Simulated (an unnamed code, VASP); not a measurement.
**ZnSiP2: VASP beside the unnamed code**

```
Zn P Si
1.0
    -2.68670    2.68670    5.23003
     2.68670   -2.68670    5.23003
     2.68670    2.68670   -5.23003
Zn P Si
2 4 2
Cartesian
  0.0000 2.6867 2.6150
  0.0000 0.0000 0.0000
  1.3434 -1.2504 3.9225
  1.3434 3.9371 -1.3075
  1.2504 1.3434 6.5375
  1.4363 1.3434 1.3075
  2.6867 0.0000 2.6150
  0.0000 0.0000 5.2300
```

Alike in both runs: functional PBEsol; k mesh 6 × 6 × 6; no spin polarisation.

|  | VASP | unnamed code |
| --- | --- | --- |
| version | VASP 6.6.1 | unnamed code |
| potentials or method | VASP PAW PBE potentials, release 64 (Zn, P, Si) | unnamed-code PAW |
| plane-wave cutoff (eV) | 500 | 420 |
| occupations | gaussian, width 0.01 eV | fixed |
| valence electrons in the cell | 52 | 52 |
| task | single point | band structure |

|  | VASP | unnamed code | unnamed code less VASP |
| --- | --- | --- | --- |
| gap on the k mesh at the Fermi level (eV) | 1.20 | 1.19 | -0.001 |
| least direct gap on the mesh (eV) | 1.20 | 1.19 | -0.001 |
| pressure (GPa) | -0.6 | -0.7 | -0.13 |
| rms of the force components (eV/Å) | 0.059 | 0.066 | +0.0064 |

VASP's potentials were made for PBE, not for PBEsol. Atom by atom the forces differ by 0.006 eV/Å (rms over components).

Time and hardware:

- unnamed code: 7.7 s of wall time on 2 threads of an AMD EPYC 7R13 (Zen 3), started by `dft run input.yaml --threads 2 --pin off --max-ram 29491MiB --backend cpu --events-out ev --progress --plain --runs-dir out`.

Each time is that of a single run on a host shared with other jobs, which can slow it. A time includes anything else that the run computed. The unnamed code was a development build.
